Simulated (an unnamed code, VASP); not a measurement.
## Co in VASP and in the unnamed code

INCAR

```
PREC     = Accurate       # precision mode
ENCUT    = 520            # plane-wave cutoff, eV
EDIFF    = 1E-7           # SCF threshold, eV
ISMEAR   = -1             # smearing method
SIGMA    = 0.1            # smearing width, eV
LREAL    = F              # projectors in reciprocal space
LASPH    = T              # aspherical terms in the spheres
NELM     = 150            # most SCF steps
ALGO     = Normal         # electronic algorithm
ISIF     = 2              # what is computed and relaxed
LWAVE    = F              # write WAVECAR
LCHARG   = F              # write CHGCAR
ISPIN    = 2              # spin polarisation
MAGMOM   = 1.7 1.7 1.7 1.7 1.7 1.7 1.7 # initial moments
LORBIT   = 11             # projections on sites
LMAXMIX  = 4              # l up to which the mixer works
LDIPOL   = T            
IDIPOL   = 3            
DIPOL    = 0.5 0.5 0.500
GGA      = PE             # functional
NBANDS   = 44             # bands
```

KPOINTS

```
Automatic mesh
0
Gamma
  15 15 1
```

File POSCAR:

```
Co
1.0
    2.4930397862      0.0000000000      0.0000000000
   -1.2465198931      2.1590357875      0.0000000000
    0.0000000000      0.0000000000     28.1108000000
Co
7
Direct
    0.0000000000      0.0000000000      0.2860076755
    0.3333333333      0.6666666667      0.3557477327
    0.0000000000      0.0000000000      0.4284136853
    0.3333333333      0.6666666667      0.5000000910
    0.0000000000      0.0000000000      0.5715863955
    0.3333333333      0.6666666667      0.6442522157
    0.0000000000      0.0000000000      0.7139922043
```

Input for the unnamed code:

```yaml
crystal:
  lattice:
    - [2.4930397862, 0.0, 0.0]
    - [-1.2465198931, 2.1590357875, 0.0]
    - [0.0, 0.0, 28.1108]
  atoms:
    - { symbol: Co, position: [0.0, 0.0, 0.2860076755], spin: 1.7 }
    - { symbol: Co, position: [0.3333333333, 0.6666666667, 0.3557477327], spin: 1.7 }
    - { symbol: Co, position: [0.0, 0.0, 0.4284136853], spin: 1.7 }
    - { symbol: Co, position: [0.3333333333, 0.6666666667, 0.500000091], spin: 1.7 }
    - { symbol: Co, position: [0.0, 0.0, 0.5715863955], spin: 1.7 }
    - { symbol: Co, position: [0.3333333333, 0.6666666667, 0.6442522157], spin: 1.7 }
    - { symbol: Co, position: [0.0, 0.0, 0.7139922043], spin: 1.7 }
magnetization:
  spin_polarized: true
kpoints:
  mp_grid: { grid: [15, 15, 1] }
scf:
  occupations: { method: fermi_dirac, width: 0.1 }
hamiltonian:
  xc: pbe
  pseudopotentials: { kind: all_electron, lapw: { basis_error: 0.001 } }
output:
  forces: true
  stress: true
  eigenvalues: true
efield:
  axis: 3
  amplitude: 0
  dipole_correction: true
```

Alike in both runs: task single point; functional PBE; k mesh 15 × 15 × 1; occupations fermi-dirac, width 0.1 eV; collinear spin.

|  | VASP | unnamed code |
| --- | --- | --- |
| version | VASP 6.6.1 | unnamed code |
| potentials or method | VASP PAW PBE potentials, release 64 (Co), cutoff 520 eV | all-electron LAPW, scalar-relativistic |

|  | VASP | unnamed code | unnamed code less VASP |
| --- | --- | --- | --- |
| rms of the force components (eV/Å) | 0.010 | 0.001 | -0.0091 |
| net moment per atom (μB) | 1.65 | 1.66 | +0.006 |
| size of the moment on the site where the two differ most (μB) | 1.64 | 1.68 | +0.047 |

Site moments also hang on the region over which each program counts them. Atom by atom the forces differ by 0.009 eV/Å (rms over components). The unnamed code ran all-electron here, and VASP with PAW potentials.

Time and hardware:

- unnamed code: 6.7 min of wall time on 4 threads of an Arm Neoverse N1, started by `dft run input.yaml --threads 4 --pin off --max-ram 12288MiB --backend cpu --events-out ev --progress --plain --runs-dir out`.

Each run was timed once on a host shared with other jobs, which can slow it. A run may also have computed things that aren't shown. The unnamed code was a development build.
